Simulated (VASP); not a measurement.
Input of a VASP 6.6.1 run:

INCAR

```
SYSTEM = Bi2Se3
PREC = Accurate ; ENCUT = 520
EDIFF = 1E-6 ; ISMEAR = 0
SIGMA = 0.05 ; LREAL = .FALSE.
LASPH = .TRUE. ; NELM = 100
ALGO = Normal ; ISIF = 2
LWAVE = .FALSE. ; LCHARG = .FALSE.
GGA = PE ; NBANDS = 32
```

KPOINTS

```
Automatic mesh
0
G
  6 6 6
  0 0 0
```

POSCAR

```
Bi2Se3
1.0
    2.1459979013      1.2389924660     10.9557311256
   -2.1459979013      1.2389924660     10.9557311256
    0.0000000000     -2.4779849320     10.9557311256
Bi Se
2 3
Direct
    0.3955941725      0.3955941725      0.3955941725
    0.6044058275      0.6044058275      0.6044058275
    0.0000000000      0.0000000000      0.0000000000
    0.2210304535      0.2210304535      0.2210304535
    0.7789695465      0.7789695465      0.7789695465
```

Potentials or basis: VASP PAW PBE potentials, release 64 (Bi_d, Se).

The run is started by

```bash
$ cat potpaw_PBE.64/Bi_d/POTCAR potpaw_PBE.64/Se/POTCAR > POTCAR
$ mpirun -np 1 vasp_std > vasp.out
```

(1) What does it give for the band gap on the k mesh?

(2) What does it give for the largest force?

## Answers

(1) 0.77 eV (least direct gap 0.79 eV).

(2) 0.758 eV/Å.

Caveat: the cell differs from its parent crystal (strain +0.025 along x and y, +0.050 along z); the cell stands under tension; spin-orbit coupling is left out, which moves the levels of the heavy elements.

The PBE single point behind this (5 atoms in its input) took 15 min on one MPI rank of AMD EPYC 9R45 (Zen 5). The host was shared with other jobs.
